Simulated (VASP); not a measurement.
Set up this calculation in VASP 6.6.1, as the native input.

```yaml
Task: single point
Functional: PBE
Potentials_or_basis: VASP PAW PBE potentials, release 64 (Re, Te)
Cutoff: 600 eV
k_mesh: 14 × 14 × 14
Occupations: gaussian, width 0.1 eV
Spin: no spin polarisation
Dipole_correction: no
Further_INCAR_settings: ALGO = Normal; EDIFF = 1e-06; NBANDS = 17
```

The structure of Re2Te lies in POSCAR:

```
Re2Te
1.0
    0.0000000000      3.0626740509      3.0626740509
    3.0626740509      0.0000000000      3.0626740509
    3.0626740509      3.0626740509      0.0000000000
Re Te
2 1
Direct
    0.2500000000      0.2500000000      0.2500000000
    0.7500000000      0.7500000000      0.7500000000
    0.0000000000      0.0000000000      0.0000000000
```

One way to write it, as run:

INCAR

```
  PREC = Accurate
  ENCUT = 600
  EDIFF = 1E-6
  ISMEAR = 0
  SIGMA = 0.1
  LREAL = F
  LASPH = T
  NELM = 120
  ALGO = Normal
  ISIF = 2
  LWAVE = F
  LCHARG = T
  GGA = PE
  LELF = T
  LVHAR = T
  NBANDS = 17
  GGA_COMPAT = F
```

KPOINTS

```
regular mesh
0
Gamma
  14 14 14
```

Potentials or basis: VASP PAW PBE potentials, release 64 (Re, Te).

Run with:

```console
$ cat potpaw_PBE.64/Re/POTCAR potpaw_PBE.64/Te/POTCAR > POTCAR
$ mpirun -np 1 vasp_std > vasp.out
```

It gave:

| Quantity | Value |
| --- | --- |
| Pressure | 0.1 GPa |
| Band gap on the k mesh | zero (bands 10 and 11 overlap by 2.11 eV) |

Caveat: spin-orbit coupling is left out, which moves the levels of the heavy elements.

Run time: 2.7 min on 1 thread of Intel(R) Xeon(R) Platinum 8175M CPU @ 2.50GHz (Skylake/Cascade Lake), with other jobs on the host, peak memory 0.29 GiB.
